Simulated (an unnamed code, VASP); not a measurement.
**CaSe: VASP beside the unnamed code**

INCAR

```
SYSTEM = CaSe
ALGO = Normal ; EDIFF = 1E-6
ENCUT = 520 ; ISIF = 2
ISMEAR = 0 ; LASPH = .True.
LCHARG = .False. ; LREAL = .False.
LWAVE = .False. ; NBANDS = 15
NELM = 100 ; PREC = Accurate
SIGMA = 0.05
```

Contents of KPOINTS:

```
k-points
0
Gamma
  6 6 6
  0 0 0
```

Contents of POSCAR:

```
CaSe
1.0
    0.0000000000      3.3000000000      3.3000000000
    3.3000000000      0.0000000000      3.3000000000
    3.3000000000      3.3000000000      0.0000000000
Ca Se
1 1
Direct
    0.0000000000      0.0000000000      0.0000000000
    0.7828039926      0.7390653358      0.7390653358
```

Input for the unnamed code:

```yaml
crystal:
  lattice:
    - [0.0, 3.3, 3.3]
    - [3.3, 0.0, 3.3]
    - [3.3, 3.3, 0.0]
  atoms:
    - { symbol: Ca, position: [0.0, 0.0, 0.0] }
    - { symbol: Se, position: [0.7828039926, 0.7390653358, 0.7390653358] }
basis:
  ecutwfc: 420
kpoints:
  mp_grid: { grid: [6, 6, 6] }
hamiltonian:
  xc: lda
scf:
  occupations: { method: gaussian, width: 0.05 }
output:
  forces: true
  stress: true
  eigenvalues: true
```

Change from the starting cell: all Se atoms moved -0.125 Å, as atom 2 towards its neighbour atom 1 (Ca) at 2.858 Å.

Alike in both runs: task single point; functional LDA; k mesh 6 × 6 × 6; occupations gaussian, width 0.05 eV; no spin polarisation.

|  | VASP | unnamed code |
| --- | --- | --- |
| version | VASP 6.6.1 | unnamed code |
| potentials or method | VASP PAW LDA potentials, release 64 (Ca_sv, Se), cutoff 520 eV | scalar-relativistic, plane waves, PAW |
| valence electrons in the cell | 16 | 26 |

The unnamed code gave:

* gap on the k mesh at the Fermi level (eV): 2.83
* least direct gap on the mesh (eV): 2.85
* pressure (GPa): -2.5
* traceless stress, the component that is largest in VASP (GPa): 0.58
* rms of the force components (eV/Å): 0.199

Estimate VASP's values.

gap on the k mesh at the Fermi level (eV): 2.85; least direct gap on the mesh (eV): 2.87; pressure (GPa): -2.4; traceless stress, the component that is largest in VASP (GPa): 0.60; rms of the force components (eV/Å): 0.202.

LDA's correlation is that of Perdew and Zunger in VASP and of Perdew and Wang (1992) in the unnamed code. Atom by atom the forces differ by 0.003 eV/Å (rms over components). VASP's potentials hold 16 valence electrons a cell and the unnamed code's 26, so a difference there can come from the potentials and not from the codes.

Time and hardware:

- unnamed code: 2.9 s of wall time on 1 thread (processor not recorded), started by `dft run input.yaml --threads 1 --pin off --max-ram 1228MiB --backend cpu --events-out ev --progress --plain --runs-dir out`.

Each run was timed once on a shared host, so it is rough. A run may also have computed things that aren't shown. The unnamed code was a development build. These times show the scale of the cost.
